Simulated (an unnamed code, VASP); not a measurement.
# Zn2SiN2: VASP beside the unnamed code

The input INCAR:

```
SYSTEM = Zn2SiN2
ALGO = Normal
EDIFF = 1E-7
ENCUT = 520
GGA = PE
ISIF = 2
ISMEAR = 0
ISPIN = 2
LASPH = .TRUE.
LCHARG = .FALSE.
LORBIT = 11
LREAL = .FALSE.
LWAVE = .FALSE.
MAGMOM = 0 0 0 1 1
NBANDS = 31
NELM = 150
PREC = Accurate
SIGMA = 0.1
```

The input KPOINTS:

```
k-points
0
G
  6 6 2
  0 0 0
```

Contents of POSCAR:

```
Zn2SiN2
1.0
    2.7641244504      0.0000000000      0.0000000000
   -1.3820622252      2.3938019933      0.0000000000
    0.0000000000      0.0000000000     13.7478550806
Zn Si N
2 1 2
Direct
    0.0000000000      0.0000000000      0.8090219540
    0.0000000000      0.0000000000      0.1909780460
    0.0000000000      0.0000000000      0.0000000000
    0.0000000000      0.0000000000      0.4599757945
    0.0000000000      0.0000000000      0.5400242055
```

Input for the unnamed code:

```yaml
crystal:
  lattice:
    - [2.7641244504, 0.0, 0.0]
    - [-1.3820622252, 2.3938019933, 0.0]
    - [0.0, 0.0, 13.7478550806]
  atoms:
    - { symbol: Zn, position: [0.0, 0.0, 0.809021954] }
    - { symbol: Zn, position: [0.0, 0.0, 0.190978046] }
    - { symbol: Si, position: [0.0, 0.0, 0.0] }
    - { symbol: "N", position: [0.0, 0.0, 0.4599757945], spin: 1.0 }
    - { symbol: "N", position: [0.0, 0.0, 0.5400242055], spin: 1.0 }
basis:
  ecutwfc: 420
kpoints:
  mp_grid: { grid: [6, 6, 2] }
hamiltonian:
  xc: pbe
scf:
  occupations: { method: gaussian, width: 0.1 }
  lower_state_search: "off"
output:
  forces: true
  stress: true
  eigenvalues: true
  populations: true
magnetization:
  spin_polarized: true
```

Alike in both runs: task single point; functional PBE; k mesh 6 × 6 × 2; occupations gaussian, width 0.1 eV; collinear spin.

|  | VASP | unnamed code |
| --- | --- | --- |
| version | VASP 6.6.1 | unnamed code |
| potentials or method | VASP PAW PBE potentials, release 64 (Zn, Si, N) | scalar-relativistic, plane waves, PAW |
| plane-wave cutoff (eV) | 520 | 420 |
| valence electrons in the cell | 38 | 38 |

```csv
,VASP,unnamed code,unnamed code less VASP
gap on the k mesh at the Fermi level (eV),none,none,-
pressure (GPa),1.2,0.1,-1.13
"traceless stress, the component that is largest in VASP (GPa)",2.56,0.28,-2.276
rms of the force components (eV/Å),0.677,0.013,-0.6641
net moment per atom (μB),0.00,0.00,0.000
```

Atom by atom the forces differ by 0.664 eV/Å (rms over components). A gap of «none» marks a metal or a gap that the smearing closes. With one functional, cell and mesh, what is left measures potentials, basis and numerics. The unnamed code's warnings: seeded moment not kept.

The k mesh is coarse, so the values compare programs but aren't converged. Noted on VASP's run: the standard files for N, O and F lose accuracy on very short bonds.

How long it took:

- unnamed code: 7.3 s of wall time on 1 thread of an Arm Neoverse V2, started by `dft run input.yaml --threads 1 --pin off --max-ram 2560MiB --backend cpu --events-out ev --progress --plain --runs-dir out`.

Each time is that of a single run on a shared host, so it is rough. A time includes anything else that the run computed. The unnamed code was a development build.
